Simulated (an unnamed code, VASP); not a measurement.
# P: VASP beside the unnamed code

```
CELL_PARAMETERS angstrom
4.62749 0.00000 0.00000
0.00000 3.29186 0.00000
0.00000 0.00000 27.81958
ATOMIC_POSITIONS crystal
P 0.09124 0.00000 0.37893
P 0.40876 0.50000 0.37893
P 0.59124 0.50000 0.30404
P 0.90876 0.00000 0.30404
```

Alike in both runs: task single point; functional PBE; k mesh 6 × 8 × 1; occupations fermi-dirac, width 0.02 eV; no spin polarisation.

```csv
,VASP,unnamed code
version,VASP 6.6.1,unnamed code
potentials or method,"VASP PAW PBE potentials, release 64 (P)","plane waves, PAW"
plane-wave cutoff (eV),520,420
valence electrons in the cell,20,20
```

```csv
,VASP,unnamed code,unnamed code less VASP
gap on the k mesh at the Fermi level (eV),0.93,0.91,-0.016
rms of the force components (eV/Å),0.121,0.149,+0.0278
```

Atom by atom the forces differ by 0.029 eV/Å (rms over components).

Time and hardware:

|  | VASP | unnamed code |
| --- | --- | --- |
| wall time | not given | 4.1 s |
| run on | 1 core | 4 threads |
| processor | Intel Xeon 8259CL | Arm Neoverse V2 |
| launch command | `mpirun -np 1 vasp_std > vasp.out` | `dft run input.yaml --threads 4 --pin off --max-ram 5529MiB --backend cpu --events-out ev --progress --plain --runs-dir out` |

Each time is that of a single run on a shared host, so it is rough. A time includes anything else that the run computed. The unnamed code was a development build.
